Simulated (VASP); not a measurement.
# In2Se (I4_1/amd) in VASP: further runs

In2Se is run at these levels: PBE; tasks: single point.

Program: VASP 6.6.1. These are calculated values, not measurements. Logs are shortened: lines on timing, memory, paths and dates and some standing lists are left out, and cuts for length are marked.

**1. The cell of the first run**

Symmetry: I4_1/amd, No. 141, tetragonal system. The conventional cell has a = 5.845 Å, b = 5.845 Å, c = 9.223 Å, α = 90.00°, β = 90.00°, γ = 90.00°. Within 3.9 Å of In (site symmetry 2mm) lie 3 Se at 2.93 to 2.99 Å and 7 In at 3.11 to 3.72 Å. Within 3.9 Å of Se (site symmetry -4m2) lie 6 In at 2.93 to 2.99 Å and 4 Se at 3.72 Å.

**2. Single point, PBE**

File INCAR:

```
PREC     = Accurate       # precision mode
ENCUT    = 520            # plane-wave cutoff, eV
EDIFF    = 1E-7           # SCF threshold, eV
ISMEAR   = 0              # smearing method
SIGMA    = 0.1            # smearing width, eV
LREAL    = False          # projectors in reciprocal space
LASPH    = True           # aspherical terms in the spheres
NELM     = 100            # most SCF steps
ALGO     = Normal         # electronic algorithm
ISIF     = 2              # what is computed and relaxed
LWAVE    = False          # write WAVECAR
LCHARG   = True           # write CHGCAR
GGA      = PE             # functional
LELF     = True           # ELF
LVHAR    = True         
NBANDS   = 41             # bands
```

File KPOINTS:

```
Automatic mesh
0
Gamma
  6 6 6
```

File POSCAR:

```
In2Se
1.0
   -2.9226179920      2.9226179920      4.6114570579
    2.9226179920     -2.9226179920      4.6114570579
    2.9226179920      2.9226179920     -4.6114570579
In Se
4 2
Direct
    0.3180644537      0.3180644537      0.0000000000
    1.0680644537      0.5680644537      0.5000000000
    0.4319355463     -0.0680644537      0.5000000000
    0.6819355463      0.6819355463      0.0000000000
    0.0000000000      0.0000000000      0.0000000000
    0.7500000000      0.2500000000      0.5000000000
```

Potentials or basis: VASP PAW PBE potentials, release 64 (In_d, Se).

Launch:

```
$ cat potpaw_PBE.64/In_d/POTCAR potpaw_PBE.64/Se/POTCAR > POTCAR
$ mpirun -np 1 vasp_std > vasp.out
```

OUTCAR:

```text
PREC = Accurate
   ENCUT = 520
   EDIFF = 1E-7
   ISMEAR = 0
   LREAL = False
   LASPH = True
   NELM = 100
   ISIF = 2
   GGA = PE

 ion  position               nearest neighbor table
   1  0.318  0.318  0.000-   5 2.93   6 2.99   6 2.99   3 3.11   3 3.11   4 3.36   2 3.72   2 3.72
                             2 3.72   2 3.72
   2  0.068  0.568  0.500-   6 2.93   5 2.99   5 2.99   4 3.11   4 3.11   3 3.36   1 3.72   1 3.72
                             1 3.72   1 3.72
   3  0.432  0.932  0.500-   6 2.93   5 2.99   5 2.99   1 3.11   1 3.11   2 3.36   4 3.72   4 3.72
                             4 3.72   4 3.72
   4  0.682  0.682  0.000-   5 2.93   6 2.99   6 2.99   2 3.11   2 3.11   1 3.36   3 3.72   3 3.72
                             3 3.72   3 3.72
   5  0.000  0.000  0.000-   1 2.93   4 2.93   3 2.99   2 2.99   2 2.99   3 2.99
   6  0.750  0.250  0.500-   2 2.93   3 2.93   1 2.99   4 2.99   1 2.99   4 2.99

  LATTYP: Found a body centered tetragonal cell.
 ALAT       =     5.8452359840
 C/A-ratio  =     1.5778514573

  Lattice vectors:

 A1 = (  -2.9226179920,   2.9226179920,   4.6114570579)
 A2 = (   2.9226179920,  -2.9226179920,   4.6114570579)
 A3 = (   2.9226179920,   2.9226179920,  -4.6114570579)

Analysis of symmetry for initial positions (statically):
=====================================================================
 Subroutine PRICEL returns:
 Original cell was already a primitive cell.

 Routine SETGRP: Setting up the symmetry group for a
 body centered tetragonal supercell.

 Subroutine GETGRP returns: Found 16 space group operations
 (whereof  8 operations were pure point group operations)
 out of a pool of 16 trial point group operations.

The static configuration has the point symmetry D_2d.
 The point group associated with its full space group is D_4h.

Analysis of symmetry for dynamics (positions and initial velocities):
=====================================================================
 Subroutine PRICEL returns:
 Original cell was already a primitive cell.

 Routine SETGRP: Setting up the symmetry group for a
 body centered tetragonal supercell.

 Subroutine GETGRP returns: Found 16 space group operations
 (whereof  8 operations were pure point group operations)
 out of a pool of 16 trial point group operations.

The dynamic configuration has the point symmetry D_2d.
 The point group associated with its full space group is D_4h.

 Subroutine INISYM returns: Found 16 space group operations
 (whereof  8 operations are pure point group operations),
 and found     1 'primitive' translations

[... 109 lines left out ...]
   ISYM   =      2    0-nonsym 1-usesym 2-fastsym
   POTIM  = 0.5000    time-step for ionic-motion
   TEBEG  =    0.0;   TEEND  =   0.0 temperature during run
   PSTRESS=    0.0 pullay stress
   NELECT =      64.0000    total number of electrons
   NUPDOWN=      -1.0000    fix difference up-down
   EMIN   =  10.00;   EMAX   =-10.00  energy-range for DOS
   EFERMI =   0.00;   METHOD = LEGACY
   ISMEAR =     0;   SIGMA  =   0.10  broadening in eV -4-tet -1-fermi 0-gaus
   EFERMI_NEDOS =   21; number of points for ismear=-14 and -15
   IALGO  =     38    algorithm
   IMIX   =      4    mixing-type and parameters
     AMIX     =   0.40;   BMIX     =  1.00
     AMIX_MAG =   1.60;   BMIX_MAG =  1.00
  volume/ion in A,a.u.               =      26.26       177.21
  Fermi-wavevector in a.u.,A,eV,Ry     =   1.212423  2.291147 20.000140  1.469969
  Thomas-Fermi vector in A             =   2.347907
   LORBIT       =      0    0 simple, 1 ext, 2 COOP (PROOUT), +10 PAW based schemes
   GGA     = PE    functional components
   LHFCALC =     F    Hartree Fock is set to
   AEXX    =    0.0000 exact exchange contribution
   IVDW    =     0    specifies the selected vdW correction
   LEPSILON=     F    determine dielectric tensor
   LRPA    =     F    only Hartree local field effects (RPA)
 non-spin polarized calculation
 Gauss-broadening in eV      SIGMA  =   0.10
  energy-cutoff  :      520.00
  volume of cell :      157.56
 maximum number of plane-waves:      4269
 NGX is ok and might be reduce to    48
   NGX = 23   NGY = 23   NGZ = 23

 number of electron      64.0000008 magnetization

 Free energy of the ion-electron system (eV)
  ---------------------------------------------------
  ext. energy  EPLUGINS =         0.00000000
  ---------------------------------------------------
  free energy    TOTEN  =       -18.84255495 eV

  energy without entropy =      -18.83100088  energy(sigma->0) =      -18.83677792

 E-fermi :   5.7281     XC(G=0):  -9.8491

 val. band max:        5.6582824550   @ k =  -0.1667  -0.1667   0.1667
 cond. band min:       5.7289244640   @ k =  -0.3333   0.5000   0.3333
 fundamental gap:      0.0706420090
 Fermi energy:         5.7280846566

 k-point     1 :       0.0000    0.0000    0.0000
  band No.  band energies     occupation
      1      -8.8034      2.00000
      2      -8.7678      2.00000
      3      -8.6707      2.00000
      4      -8.5996      2.00000
      5      -8.5378      2.00000
      6      -8.5378      2.00000
[... 1045 lines left out ...]
     40      11.0596      0.00000
     41      11.8288      0.00000

 [... further k-points ...]

------------------------ aborting loop because EDIFF is reached ----------------------------------------

  FORCE on cell =-STRESS in cart. coord.  units (eV):
  Direction    XX          YY          ZZ          XY          YZ          ZX
  --------------------------------------------------------------------------------------
  -------------------------------------------------------------------------------------
  Total        0.2395761      0.2395761      0.0175098      0.0000000      0.0000000      0.0000000
  in kB        2.4361934      2.4361934      0.1780531      0.0000000      0.0000000      0.0000000
  external PRESSURE =       1.6834800 kB  Pullay stress =       0.0000000 kB

 VOLUME and BASIS-vectors are now :
 -----------------------------------------------------------------------------
  energy-cutoff  :      520.00
  volume of cell :      157.56
      direct lattice vectors                 reciprocal lattice vectors
    -2.922617992  2.922617992  4.611457058     0.000000000  0.171079492  0.108425600
     2.922617992 -2.922617992  4.611457058     0.171079492  0.000000000  0.108425600
     2.922617992  2.922617992 -4.611457058     0.171079492  0.171079492  0.000000000

 POSITION                                       TOTAL-FORCE (eV/Angst)
 -----------------------------------------------------------------------------------
      0.00000      0.00000      2.93348        -0.000000      0.000000     -0.001019
      2.92262      0.00000      0.62775         0.000000     -0.000000     -0.001019
      2.92262      0.00000      3.98370         0.000000     -0.000000      0.001019
      0.00000      0.00000      6.28943        -0.000000      0.000000      0.001019
      0.00000      0.00000      0.00000        -0.000000     -0.000000      0.000000
     -0.00000      2.92262      2.30573        -0.000000     -0.000000      0.000000
 -----------------------------------------------------------------------------------
    total drift:                               -0.000000     -0.000000      0.000000

  FREE ENERGIE OF THE ION-ELECTRON SYSTEM (eV)
  ---------------------------------------------------
  free  energy   TOTEN  =       -18.8425549533 eV

  energy  without entropy=      -18.8310008774  energy(sigma->0) =      -18.83677792
```

Run time: 3.9 min. Hardware: 1 thread of AMD EPYC 7R43 (Zen 3), shared host; peak memory 0.34 GiB.

What came out:

```
Free energy            : -18.8426 eV
Pressure               : 0.2 GPa
Band gap on the k mesh : zero (bands 32 and 33 overlap by 0.51 eV)
```

Stress tensor (GPa, compression positive):
```
0.24 0.00 0.00
0.00 0.24 0.00
0.00 0.00 0.02
```

Caveat: spin-orbit coupling is left out, which moves the levels of the heavy elements.

**3. Single point, PBE**

This run uses another cell than the first one, of 26.39 Å³/atom.

File INCAR:

```
SYSTEM = In2Se
ALGO = Normal ; EDIFF = 1E-7
ENCUT = 520 ; GGA = PE
ISIF = 2 ; ISMEAR = 0
LASPH = .True. ; LCHARG = .False.
LREAL = .False. ; LWAVE = .False.
NBANDS = 41 ; NELM = 100
PREC = Accurate ; SIGMA = 0.1
```

File KPOINTS:

```
k-points
0
Gamma
  10 10 10
  0 0 0
```

File POSCAR:

```
In2Se
1.0
   -2.9359498909      2.9359498909      4.5916409048
    2.9359498909     -2.9359498909      4.5916409048
    2.9359498909      2.9359498909     -4.5916409048
In Se
4 2
Direct
    0.3178656898      0.3178656898      0.0000000000
    0.0678656898      0.5678656898      0.5000000000
    0.4321343102      0.9321343102      0.5000000000
    0.6821343102      0.6821343102      0.0000000000
    0.0000000000      0.0000000000      0.0000000000
    0.7500000000      0.2500000000      0.5000000000
```

Potentials or basis: VASP PAW PBE potentials, release 64 (In_d, Se).

Launch:

```
$ cat potpaw_PBE.64/In_d/POTCAR potpaw_PBE.64/Se/POTCAR > POTCAR
$ mpirun -np 1 vasp_std > vasp.out
```

OUTCAR:

```text
SYSTEM = In2Se
   EDIFF = 1E-7
   ENCUT = 520
   GGA = PE
   ISIF = 2
   ISMEAR = 0
   LASPH = .True.
   LREAL = .False.
   NELM = 100
   PREC = Accurate

 ion  position               nearest neighbor table
   1  0.318  0.318  0.000-   5 2.92   6 3.00   6 3.00   3 3.12   3 3.12   4 3.35   2 3.73   2 3.73
                             2 3.73   2 3.73
   2  0.068  0.568  0.500-   6 2.92   5 3.00   5 3.00   4 3.12   4 3.12   3 3.35   1 3.73   1 3.73
                             1 3.73   1 3.73
   3  0.432  0.932  0.500-   6 2.92   5 3.00   5 3.00   1 3.12   1 3.12   2 3.35   4 3.73   4 3.73
                             4 3.73   4 3.73
   4  0.682  0.682  0.000-   5 2.92   6 3.00   6 3.00   2 3.12   2 3.12   1 3.35   3 3.73   3 3.73
                             3 3.73   3 3.73
   5  0.000  0.000  0.000-   1 2.92   4 2.92   3 3.00   2 3.00   2 3.00   3 3.00
   6  0.750  0.250  0.500-   2 2.92   3 2.92   1 3.00   4 3.00   1 3.00   4 3.00

  LATTYP: Found a body centered tetragonal cell.
 ALAT       =     5.8718997818
 C/A-ratio  =     1.5639370818

  Lattice vectors:

 A1 = (  -2.9359498909,   2.9359498909,   4.5916409048)
 A2 = (   2.9359498909,  -2.9359498909,   4.5916409048)
 A3 = (   2.9359498909,   2.9359498909,  -4.5916409048)

Analysis of symmetry for initial positions (statically):
=====================================================================
 Subroutine PRICEL returns:
 Original cell was already a primitive cell.

 Routine SETGRP: Setting up the symmetry group for a
 body centered tetragonal supercell.

 Subroutine GETGRP returns: Found 16 space group operations
 (whereof  8 operations were pure point group operations)
 out of a pool of 16 trial point group operations.

The static configuration has the point symmetry D_2d.
 The point group associated with its full space group is D_4h.

Analysis of symmetry for dynamics (positions and initial velocities):
=====================================================================
 Subroutine PRICEL returns:
 Original cell was already a primitive cell.

 Routine SETGRP: Setting up the symmetry group for a
 body centered tetragonal supercell.

 Subroutine GETGRP returns: Found 16 space group operations
 (whereof  8 operations were pure point group operations)
 out of a pool of 16 trial point group operations.

The dynamic configuration has the point symmetry D_2d.
 The point group associated with its full space group is D_4h.

 Subroutine INISYM returns: Found 16 space group operations
 (whereof  8 operations are pure point group operations),
 and found     1 'primitive' translations

----------------------------------------------------------------------------------------

                                     Primitive cell

  volume of cell :     158.3161

  direct lattice vectors                    reciprocal lattice vectors
    -2.935949891  2.935949891  4.591640905     0.000000000  0.170302634  0.108893533
     2.935949891 -2.935949891  4.591640905     0.170302634  0.000000000  0.108893533
     2.935949891  2.935949891 -4.591640905     0.170302634  0.170302634  0.000000000

  length of vectors
     6.190538726  6.190538726  6.190538726     0.202140517  0.202140517  0.240844295

  position of ions in fractional coordinates (direct lattice)
     0.317865690  0.317865690  0.000000000
     0.067865690  0.567865690  0.500000000
     0.432134310  0.932134310  0.500000000
[... 46 lines left out ...]
  0.500000  0.000000  0.000000      4.000000
[... 16 lines left out ...]
  0.300000  0.300000  0.000000      8.000000
  0.400000  0.300000  0.000000     16.000000
 [... further k-points ...]
   k-points           NKPTS =    102   k-points in BZ     NKDIM =    102   number of bands    NBANDS=     41
   number of dos      NEDOS =    301   number of ions     NIONS =      6
   total plane-waves  NPLWV = 110592
   dimension x,y,z NGX =    48 NGY =   48 NGZ =   48
   dimension x,y,z NGXF=    96 NGYF=   96 NGZF=   96
   ions per type =               4   2
   NGX,Y,Z   is equivalent  to a cutoff of  12.89, 12.89, 12.89 a.u.
   NGXF,Y,Z  is equivalent  to a cutoff of  25.78, 25.78, 25.78 a.u.
 SYSTEM =  In2Se
   PREC   = accura    normal or accurate (medium, high low for compatibility)
   ISTART =      0    job   : 0-new  1-cont  2-samecut
   ICHARG =      2    charge: 1-file 2-atom 10-const
   ISPIN  =      1    spin polarized calculation?
   LNONCOLLINEAR =      F non collinear calculations
   LSORBIT =      F    spin-orbit coupling
   LASPH  =      T    aspherical Exc in radial PAW
   ENCUT  =  520.0 eV  38.22 Ry    6.18 a.u.  11.51 11.51 11.51*2*pi/ulx,y,z
   NELM   =    100;   NELMIN=  2; NELMDL= -5     # of ELM steps
   EDIFF  = 0.1E-06   stopping-criterion for ELM
   LREAL  =      F    real-space projection
   EDIFFG = 0.1E-05   stopping-criterion for IOM
   NSW    =      0    number of steps for IOM
   IBRION =     -1    ionic relax: 0-MD 1-quasi-New 2-CG
   NFREE  =      0    steps in history (QN), initial steepest desc. (CG)
   ISIF   =      2    stress and relaxation
   ISYM   =      2    0-nonsym 1-usesym 2-fastsym
   POTIM  = 0.5000    time-step for ionic-motion
   TEBEG  =    0.0;   TEEND  =   0.0 temperature during run
   PSTRESS=    0.0 pullay stress
   NELECT =      64.0000    total number of electrons
   NUPDOWN=      -1.0000    fix difference up-down
   EMIN   =  10.00;   EMAX   =-10.00  energy-range for DOS
   EFERMI =   0.00;   METHOD = LEGACY
   ISMEAR =     0;   SIGMA  =   0.10  broadening in eV -4-tet -1-fermi 0-gaus
   EFERMI_NEDOS =   21; number of points for ismear=-14 and -15
   IALGO  =     38    algorithm
   IMIX   =      4    mixing-type and parameters
     AMIX     =   0.40;   BMIX     =  1.00
     AMIX_MAG =   1.60;   BMIX_MAG =  1.00
  volume/ion in A,a.u.               =      26.39       178.06
  Fermi-wavevector in a.u.,A,eV,Ry     =   1.210486  2.287487 19.936294  1.465276
  Thomas-Fermi vector in A             =   2.346031
   LORBIT       =      0    0 simple, 1 ext, 2 COOP (PROOUT), +10 PAW based schemes
   GGA     = PE    functional components
   LHFCALC =     F    Hartree Fock is set to
   AEXX    =    0.0000 exact exchange contribution
   IVDW    =     0    specifies the selected vdW correction
   LEPSILON=     F    determine dielectric tensor
   LRPA    =     F    only Hartree local field effects (RPA)
 non-spin polarized calculation
 Gauss-broadening in eV      SIGMA  =   0.10
  energy-cutoff  :      520.00
  volume of cell :      158.32
 maximum number of plane-waves:      4288
 NGX is ok and might be reduce to    48
   NGX = 23   NGY = 23   NGZ = 23

 number of electron      64.0000010 magnetization

 Free energy of the ion-electron system (eV)
  ---------------------------------------------------
  ext. energy  EPLUGINS =         0.00000000
  ---------------------------------------------------
  free energy    TOTEN  =       -18.85113596 eV

  energy without entropy =      -18.84188124  energy(sigma->0) =      -18.84650860

 E-fermi :   5.7081     XC(G=0):  -9.8252

 val. band max:        5.7024077428   @ k =  -0.4000   0.5000   0.4000
 cond. band min:       5.7095989272   @ k =   0.4000   0.4000   0.0000
 fundamental gap:      0.0071911844
 Fermi energy:         5.7081333914

 k-point     1 :       0.0000    0.0000    0.0000
  band No.  band energies     occupation
      1      -8.8544      2.00000
      2      -8.8077      2.00000
      3      -8.7156      2.00000
      4      -8.6461      2.00000
      5      -8.5887      2.00000
      6      -8.5886      2.00000
[... 1045 lines left out ...]
     40      10.5108      0.00000
     41      10.8884      0.00000

 [... further k-points ...]

------------------------ aborting loop because EDIFF is reached ----------------------------------------

  FORCE on cell =-STRESS in cart. coord.  units (eV):
  Direction    XX          YY          ZZ          XY          YZ          ZX
  --------------------------------------------------------------------------------------
  -------------------------------------------------------------------------------------
  Total        0.0042351      0.0042351      0.0195095      0.0000000      0.0000000      0.0000000
  in kB        0.0428597      0.0428597      0.1974385      0.0000000      0.0000000      0.0000000
  external PRESSURE =       0.0943859 kB  Pullay stress =       0.0000000 kB

 VOLUME and BASIS-vectors are now :
 -----------------------------------------------------------------------------
  energy-cutoff  :      520.00
  volume of cell :      158.32
      direct lattice vectors                 reciprocal lattice vectors
    -2.935949891  2.935949891  4.591640905     0.000000000  0.170302634  0.108893533
     2.935949891 -2.935949891  4.591640905     0.170302634  0.000000000  0.108893533
     2.935949891  2.935949891 -4.591640905     0.170302634  0.170302634  0.000000000

 POSITION                                       TOTAL-FORCE (eV/Angst)
 -----------------------------------------------------------------------------------
      0.00000      0.00000      2.91905         0.000000      0.000000      0.006584
      2.93595      0.00000      0.62323         0.000000      0.000000      0.006584
      2.93595     -0.00000      3.96841        -0.000000     -0.000000     -0.006584
      0.00000      0.00000      6.26423        -0.000000     -0.000000     -0.006584
      0.00000      0.00000      0.00000         0.000000      0.000000      0.000000
      0.00000      2.93595      2.29582         0.000000      0.000000      0.000000
 -----------------------------------------------------------------------------------
    total drift:                                0.000000     -0.000000      0.000000

  FREE ENERGIE OF THE ION-ELECTRON SYSTEM (eV)
  ---------------------------------------------------
  free  energy   TOTEN  =       -18.8511359609 eV

  energy  without entropy=      -18.8418812383  energy(sigma->0) =      -18.84650860
```

stdout:

```text
POSCAR found type information on POSCAR InSe
 POSCAR found :  2 types and       6 ions
 scaLAPACK will be used
 LDA part: xc-table for (Slater+PW92), standard interpolation
 POSCAR, INCAR and KPOINTS ok, starting setup
 FFT: planning ... GRIDC
 FFT: planning ... GRID_SOFT
 FFT: planning ... GRID
 WAVECAR not read
 entering main loop
```

Run time: 14 min. Hardware: 1 thread of AMD EPYC 7R43 (Zen 3), shared host; peak memory 0.62 GiB.

Results:

| Item | Value |
| --- | --- |
| Free energy | -18.8511 eV |
| Pressure | 0.0 GPa |
| Largest force | 0.007 eV/Å |
| Band gap on the k mesh | zero (bands 32 and 33 overlap by 0.76 eV) |

Forces in eV/Å, atoms in the order of the input:
```
In   0.000  0.000  0.007
In   0.000  0.000  0.007
In   0.000  0.000 -0.007
In   0.000  0.000 -0.007
Se   0.000  0.000  0.000
Se   0.000  0.000  0.000
```

Levels at points of the mesh, in eV from the Fermi level:
```tsv
k point	band 30	band 31	band 32	band 33	band 34	band 35
(0.00, 0.00, 0.00)	-2.64	-1.63	-0.54	-0.41	-0.41	1.72
(0.50, 0.00, 0.00)	-1.88	-0.68	-0.29	0.67	1.97	3.15
(0.50, 0.50, 0.00)	-1.46	-0.01	-0.01	1.63	1.63	2.53
(0.50, 0.50, 0.50)	-1.82	-0.23	-0.23	0.55	0.55	2.32
```

Caveat: spin-orbit coupling is left out, which moves the levels of the heavy elements.
